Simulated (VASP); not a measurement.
# PtS2 (P-3m1) in VASP: notebook, part 2 of 2

VASP 6.6.1. The steps go on from the part before.

## 3. Single point, PBEsol, collinear spin

File INCAR:

```
SYSTEM = PtS2
ALGO     = Normal         ! electronic algorithm
EDIFF    = 1E-6           ! SCF threshold, eV
ENCUT    = 500            ! plane-wave cutoff, eV
GGA      = PS             ! functional
GGA_COMPAT= .FALSE.      
ISIF     = 2              ! what is computed and relaxed
ISMEAR   = 0              ! smearing method
ISPIN    = 2              ! spin polarisation
LASPH    = .TRUE.         ! aspherical terms in the spheres
LCHARG   = .FALSE.        ! write CHGCAR
LMAXMIX  = 4              ! l up to which the mixer works
LORBIT   = 11             ! projections on sites
LREAL    = .FALSE.        ! projectors in reciprocal space
LWAVE    = .FALSE.        ! write WAVECAR
MAGMOM   = 1 0 0          ! initial moments
NBANDS   = 22             ! bands
NELM     = 200            ! most SCF steps
NUPDOWN  = 1.0            ! fixed moment
PREC     = Accurate       ! precision mode
SIGMA    = 0.05           ! smearing width, eV
```

File KPOINTS:

```
k-points
0
G
  6 6 4
  0 0 0
```

File POSCAR:

```
PtS2
1.0
    3.5431995400      0.0000000000      0.0000000000
   -1.7715997700      3.0685008100      0.0000000000
    0.0000000000      0.0000000000      5.0388000900
Pt S
1 2
Direct
    0.0000000000      0.0000000000      0.0000000000
    0.3333333333      0.6666666667      0.2500000000
    0.6666666667      0.3333333333      0.7500000000
```

Potentials or basis: VASP PAW PBE potentials, release 64 (Pt, S).

Launch:

```console
> cat potpaw_PBE.64/Pt/POTCAR potpaw_PBE.64/S/POTCAR > POTCAR
> mpirun -np 1 vasp_std > vasp.out
```

OUTCAR:

```text
SYSTEM = PtS2
   EDIFF = 1E-6
   ENCUT = 500
   GGA = PS
   ISIF = 2
   ISMEAR = 0
   ISPIN = 2
   LASPH = .TRUE.
   LORBIT = 11
   LREAL = .FALSE.
   NELM = 200
   NUPDOWN = 1.0
   PREC = Accurate

 ion  position               nearest neighbor table
   1  0.000  0.000  0.000-   2 2.40   3 2.40   3 2.40   2 2.40   3 2.40   2 2.40
   2  0.333  0.667  0.250-   1 2.40   1 2.40   1 2.40
   3  0.667  0.333  0.750-   1 2.40   1 2.40   1 2.40

  LATTYP: Found a hexagonal cell.
 ALAT       =     3.5431995400
 C/A-ratio  =     1.4221045225

  Lattice vectors:

 A1 = (   3.5431995400,   0.0000000000,   0.0000000000)
 A2 = (  -1.7715997700,   3.0685008100,   0.0000000000)
 A3 = (   0.0000000000,   0.0000000000,   5.0388000900)

Analysis of symmetry for initial positions (statically):
=====================================================================
 Subroutine PRICEL returns:
 Original cell was already a primitive cell.

 Routine SETGRP: Setting up the symmetry group for a
 hexagonal supercell.

 Subroutine GETGRP returns: Found 12 space group operations
 (whereof 12 operations were pure point group operations)
 out of a pool of 24 trial point group operations.

The static configuration has the point symmetry D_3d.

Analysis of symmetry for dynamics (positions and initial velocities):
=====================================================================
 Subroutine PRICEL returns:
 Original cell was already a primitive cell.

 Routine SETGRP: Setting up the symmetry group for a
 hexagonal supercell.

 Subroutine GETGRP returns: Found 12 space group operations
 (whereof 12 operations were pure point group operations)
 out of a pool of 24 trial point group operations.

The dynamic configuration has the point symmetry D_3d.

Analysis of structural, dynamic, and magnetic symmetry:
=====================================================================
[... 155 lines left out ...]
  ---------------------------------------------------
  free energy    TOTEN  =       -16.24281759 eV

  energy without entropy =      -16.23830188  energy(sigma->0) =      -16.24055973

 E-fermi :   5.7989     XC(G=0): -10.9060

 val. band max:        7.7699539728   @ k =   0.3333   0.1667   0.2500
 cond. band min:       5.8152001073   @ k =  -0.1667   0.5000   0.2500
 fundamental gap:     -1.9547538655
 Fermi energy:         7.7810898017

 spin component 1

 k-point     1 :       0.0000    0.0000    0.0000
  band No.  band energies     occupation
      1      -8.6818      1.00000
      2      -5.8521      1.00000
      3      -0.5071      1.00000
      4       0.2139      1.00000
      5       0.2139      1.00000
      6       2.9351      1.00000
[... 589 lines left out ...]
     21      18.2153      0.00000
     22      20.3120      0.00000
 Fermi energy:         5.7988826673

 spin component 2

 k-point     1 :       0.0000    0.0000    0.0000
  band No.  band energies     occupation
      1      -8.4125      1.00000
      2      -5.5340      1.00000
      3      -0.2564      1.00000
      4       0.4534      1.00000
      5       0.4534      1.00000
      6       3.1308      1.00000
[... 589 lines left out ...]
     21      18.4083      0.00000
     22      20.5695      0.00000

------------------------ aborting loop because EDIFF is reached ----------------------------------------

  FORCE on cell =-STRESS in cart. coord.  units (eV):
  Direction    XX          YY          ZZ          XY          YZ          ZX
  --------------------------------------------------------------------------------------
  -------------------------------------------------------------------------------------
  Total        0.0322457      0.0322457     -1.0092192      0.0000000     -0.0000000     -0.0000000
  in kB        0.9430475      0.9430475    -29.5152947      0.0000000     -0.0000000     -0.0000000
  external PRESSURE =      -9.2097332 kB  Pullay stress =       0.0000000 kB

 VOLUME and BASIS-vectors are now :
 -----------------------------------------------------------------------------
  energy-cutoff  :      500.00
  volume of cell :       54.78
      direct lattice vectors                 reciprocal lattice vectors
     3.543199540  0.000000000  0.000000000     0.282230789  0.162946022  0.000000000
    -1.771599770  3.068500810  0.000000000     0.000000000  0.325892044  0.000000000
     0.000000000  0.000000000  5.038800090     0.000000000  0.000000000  0.198459947

 POSITION                                       TOTAL-FORCE (eV/Angst)
 -----------------------------------------------------------------------------------
      0.00000      0.00000      0.00000        -0.000000      0.000000      0.000000
     -0.00000      2.04567      1.25970         0.000000     -0.000000     -0.006461
      1.77160      1.02283      3.77910        -0.000000      0.000000      0.006461
 -----------------------------------------------------------------------------------
    total drift:                               -0.000000     -0.000000     -0.000000

  FREE ENERGIE OF THE ION-ELECTRON SYSTEM (eV)
  ---------------------------------------------------
  free  energy   TOTEN  =       -16.2428175858 eV

  energy  without entropy=      -16.2383018834  energy(sigma->0) =      -16.24055973

 total charge

# of ion       s       p       d       tot
------------------------------------------
    1        0.681   0.727   8.016   9.425
    2        1.367   2.213   0.000   3.580
    3        1.367   2.213   0.000   3.580
--------------------------------------------------
tot          3.416   5.154   8.016  16.586

 magnetization (x)

# of ion       s       p       d       tot
------------------------------------------
    1        0.000   0.027   0.308   0.335
    2        0.020   0.188   0.000   0.209
    3        0.020   0.188   0.000   0.209
--------------------------------------------------
tot          0.041   0.404   0.308   0.752
```

OSZICAR:

```text
N       E                     dE             d eps       ncg     rms          rms(c)
DAV:   1     0.101011363290E+03    0.10101E+03   -0.96148E+03  2136   0.843E+02
DAV:   2    -0.124379897677E+02   -0.11345E+03   -0.10828E+03  2526   0.190E+02
DAV:   3    -0.173500043992E+02   -0.49120E+01   -0.48683E+01  2600   0.383E+01
DAV:   4    -0.173968292782E+02   -0.46825E-01   -0.46812E-01  2462   0.428E+00
DAV:   5    -0.173975476711E+02   -0.71839E-03   -0.71838E-03  2746   0.527E-01    0.202E+01
DAV:   6    -0.166307826103E+02    0.76677E+00   -0.49806E+00  2232   0.194E+01    0.135E+01
DAV:   7    -0.162712121184E+02    0.35957E+00   -0.11300E+00  2154   0.997E+00    0.658E+00
DAV:   8    -0.162492240684E+02    0.21988E-01   -0.71477E-02  2502   0.149E+00    0.229E+00
DAV:   9    -0.162431860858E+02    0.60380E-02   -0.76580E-03  2484   0.768E-01    0.527E-01
DAV:  10    -0.162427658995E+02    0.42019E-03   -0.21073E-03  2548   0.316E-01    0.150E-01
DAV:  11    -0.162428053554E+02   -0.39456E-04   -0.34120E-04  2466   0.105E-01    0.534E-02
DAV:  12    -0.162428148657E+02   -0.95103E-05   -0.30385E-05  2610   0.287E-02    0.320E-02
DAV:  13    -0.162428167888E+02   -0.19231E-05   -0.18111E-06  2286   0.788E-03    0.132E-02
DAV:  14    -0.162428175858E+02   -0.79693E-06   -0.77614E-07  1978   0.556E-03
   1 F= -.16242818E+02 E0= -.16240560E+02  d E =-.451570E-02  mag=     1.0000
```

stdout:

```text
POSCAR found type information on POSCAR PtS
 POSCAR found :  2 types and       3 ions
 scaLAPACK will be used
 -----------------------------------------------------------------------------
|                                                                             |
|                                                                             |
|     You enforced a specific xc type in the INCAR file but a different       |
|     I HOPE YOU KNOW WHAT YOU ARE DOING!                                     |
|                                                                             |
 -----------------------------------------------------------------------------

 LDA part: xc-table for (Slater+PW92), standard interpolation
 POSCAR, INCAR and KPOINTS ok, starting setup
 FFT: planning ... GRIDC
 FFT: planning ... GRID_SOFT
 FFT: planning ... GRID
 WAVECAR not read
 entering main loop
```

Wall time 58 s (1 thread of Intel Xeon 8481C, shared host); peak memory 0.22 GiB.

What came out:

- Free energy: -16.2428 eV
- Pressure: -0.9 GPa
- Largest force: 0.006 eV/Å
- Net moment: 1.00 μB per cell
- Site moments: Pt +0.34; S +0.21 μB
- Valence electrons inside the program's atomic spheres: Pt 9.43; S 3.58

Forces on the atoms (eV/Å):
```
Pt   0.000  0.000  0.000
S    0.000  0.000 -0.006
S    0.000  0.000  0.006
```

Caveat: the PAW data sets were made with another functional, which shifts forces and pressure a little; spin-orbit coupling is left out, which moves the levels of the heavy elements; the total moment is fixed, so each spin has its own Fermi level and the state may be an excited one.

## 4. Single point, PBEsol, collinear spin

File INCAR:

```
ALGO = Normal
EDIFF = 1E-6
ENCUT = 500
GGA = PS
GGA_COMPAT = F
ISIF = 2
ISMEAR = 0
ISPIN = 2
LASPH = T
LCHARG = T
LELF = T
LMAXMIX = 4
LORBIT = 11
LREAL = F
LVHAR = T
LWAVE = F
MAGMOM = 4 0 0
NBANDS = 22
NELM = 200
PREC = Accurate
SIGMA = 0.05
```

File KPOINTS:

```
k-points
0
Gamma
  6 6 4
```

POSCAR is that of step 3.

Launch:

```console
> cat potpaw_PBE.64/Pt/POTCAR potpaw_PBE.64/S/POTCAR > POTCAR
> mpirun -np 1 vasp_std > vasp.out
```

Run time: 47 s. Hardware: 1 thread of Intel Xeon 8481C, shared host; peak memory 0.22 GiB.

Results (log left out):

```
Free energy                                           : -16.9620 eV
Pressure                                              : -3.1 GPa
Largest force                                         : 0.600 eV/Å
Band gap on the k mesh                                : 0.49 eV (least direct gap 1.26 eV)
Net moment                                            : 0.00 μB per cell
Valence electrons inside the program's atomic spheres : Pt 9.42; S 3.60
```

Forces on the atoms (eV/Å):
```
Pt   0.000  0.000  0.000
S    0.000  0.000 -0.600
S    0.000  0.000  0.600
```

Stress tensor (GPa, compression positive):
```
-2.35  0.00  0.00
 0.00 -2.35  0.00
 0.00  0.00 -4.55
```

Levels at points of the mesh, in eV from the valence-band top:
Spin up:
| k point | band 7 | band 8 | band 9 | band 10 | band 11 | band 12 | band 13 | band 14 | band 15 | band 16 |
| --- | --- | --- | --- | --- | --- | --- | --- | --- | --- | --- |
| (0.00, 0.00, 0.00) | -3.84 | -2.27 | -1.13 | -1.13 | 0.00 | 1.75 | 1.75 | 4.34 | 5.09 | 7.89 |
| (0.50, 0.00, 0.00) | -3.57 | -3.26 | -3.10 | -3.04 | -2.57 | 1.21 | 2.39 | 5.30 | 6.20 | 7.72 |
| (0.00, 0.00, 0.50) | -3.87 | -2.94 | -1.45 | -1.45 | -1.30 | 2.42 | 2.42 | 5.37 | 6.85 | 7.55 |
| (0.50, 0.00, 0.50) | -3.32 | -3.11 | -2.77 | -2.71 | -1.52 | 1.34 | 2.03 | 4.84 | 5.07 | 7.27 |
Spin down:
```tsv
k point	band 7	band 8	band 9	band 10	band 11	band 12	band 13	band 14	band 15	band 16
(0.00, 0.00, 0.00)	-3.84	-2.27	-1.13	-1.13	0.00	1.75	1.75	4.34	5.09	7.89
(0.50, 0.00, 0.00)	-3.57	-3.26	-3.10	-3.04	-2.57	1.21	2.39	5.30	6.20	7.72
(0.00, 0.00, 0.50)	-3.87	-2.94	-1.45	-1.45	-1.30	2.42	2.42	5.37	6.85	7.55
(0.50, 0.00, 0.50)	-3.32	-3.11	-2.77	-2.71	-1.52	1.34	2.03	4.84	5.07	7.27
```

Caveat: the cell stands under tension; the PAW data sets were made with another functional, which shifts forces and pressure a little; spin-orbit coupling is left out, which moves the levels of the heavy elements.

## 5. Single point, PBEsol, collinear spin

File INCAR:

```
SYSTEM = PtS2
ALGO = Normal
EDIFF = 1E-6
ENCUT = 500
GGA = PS
GGA_COMPAT = .FALSE.
ISIF = 2
ISMEAR = 0
ISPIN = 2
LASPH = .TRUE.
LCHARG = .FALSE.
LMAXMIX = 4
LORBIT = 11
LREAL = .FALSE.
LWAVE = .FALSE.
MAGMOM = 4 0 0
NBANDS = 22
NELM = 200
NUPDOWN = 4.0
PREC = Accurate
SIGMA = 0.05
```

File KPOINTS:

```
k-points
0
G
  6 6 4
  0 0 0
```

POSCAR is that of step 4.

Launch:

```console
> cat potpaw_PBE.64/Pt/POTCAR potpaw_PBE.64/S/POTCAR > POTCAR
> mpirun -np 1 vasp_std > vasp.out
```

Wall time 39 s (1 thread of Intel Xeon 8481C, shared host); peak memory 0.22 GiB.

The run converged. Its results:

* Free energy: -12.2355 eV
* Pressure: 16.3 GPa
* Largest force: 1.456 eV/Å
* Net moment: 4.00 μB per cell
* Site moments: Pt +1.40; S +0.82 μB
* Valence electrons inside the program's atomic spheres: Pt 9.40; S 3.59

Forces on the atoms (eV/Å):
```
Pt   0.000  0.000  0.000
S    0.000  0.000  1.456
S    0.000  0.000 -1.456
```

Stress tensor (GPa, compression positive):
```
17.13  0.00  0.00
 0.00 17.13  0.00
 0.00  0.00 14.54
```

Caveat: the cell stands under pressure; the PAW data sets were made with another functional, which shifts forces and pressure a little; spin-orbit coupling is left out, which moves the levels of the heavy elements; the total moment is fixed, so each spin has its own Fermi level and the state may be an excited one.

## 6. Single point, PBEsol, collinear spin, zero start

File INCAR:

```
SYSTEM = PtS2
PREC = Accurate
ENCUT = 500
EDIFF = 1E-6
ISMEAR = 0
SIGMA = 0.05
LREAL = .False.
LASPH = .True.
NELM = 200
ALGO = Normal
ISIF = 2
LWAVE = .False.
LCHARG = .False.
ISPIN = 2
MAGMOM = 0 0 0
LORBIT = 11
NUPDOWN = 0.0
LMAXMIX = 4
GGA = PS
NBANDS = 22
GGA_COMPAT = .False.
```

File KPOINTS:

```
regular mesh
0
Gamma
  6 6 4
  0 0 0
```

POSCAR is that of step 5.

Potentials or basis: VASP PAW PBE potentials, release 64 (Pt, S).

Launch:

```console
> cat potpaw_PBE.64/Pt/POTCAR potpaw_PBE.64/S/POTCAR > POTCAR
> mpirun -np 1 vasp_std > vasp.out
```

Run time: 37 s. Hardware: 1 thread of Intel Xeon 8481C, shared host; peak memory 0.22 GiB.

Results (log left out):

* Free energy: -16.9620 eV
* Pressure: -3.1 GPa
* Largest force: 0.599 eV/Å
* Net moment: 0.00 μB per cell
* Valence electrons inside the program's atomic spheres: Pt 9.42; S 3.60

Forces in eV/Å, atoms in the order of the input:
```
Pt   0.000  0.000  0.000
S    0.000  0.000 -0.599
S    0.000  0.000  0.599
```

Stress tensor (GPa, compression positive):
```
-2.33  0.00  0.00
 0.00 -2.33  0.00
 0.00  0.00 -4.54
```

Caveat: the cell stands under tension; the PAW data sets were made with another functional, which shifts forces and pressure a little; spin-orbit coupling is left out, which moves the levels of the heavy elements; the total moment is fixed, so each spin has its own Fermi level.

## 7. The runs side by side

| spin | fixed moment (μB) | pressure (GPa) | moment (μB) | largest force (eV/Å) |
| --- | --- | --- | --- | --- |
| collinear | 2.0 | 2.9 | 2.00 | 0.69 |
| collinear | 1.0 | -0.9 | 1.00 | 0.01 |
| collinear | - | -3.1 | 0.00 | 0.60 |
| collinear | 4.0 | 16.3 | 4.00 | 1.46 |
| collinear, zero start | 0.0 | -3.1 | 0.00 | 0.60 |

Alike in all rows: task single point; level PBEsol; potentials or basis VASP PAW PBE potentials, release 64 (Pt, S); cell as given; k mesh 6 × 6 × 4; cutoff (eV) 500; smearing gaussian 0.05 eV.

Caveats: the PAW data sets were made with another functional, which shifts forces and pressure a little; spin-orbit coupling is left out, which moves the levels of the heavy elements; the total moment is fixed, so each spin has its own Fermi level and the state may be an excited one (at least some runs); the cell stands under tension (at least some runs); the cell stands under pressure (at least some runs); the total moment is fixed, so each spin has its own Fermi level (at least some runs).

Absolute energies hang on the potentials; compare differences alone.
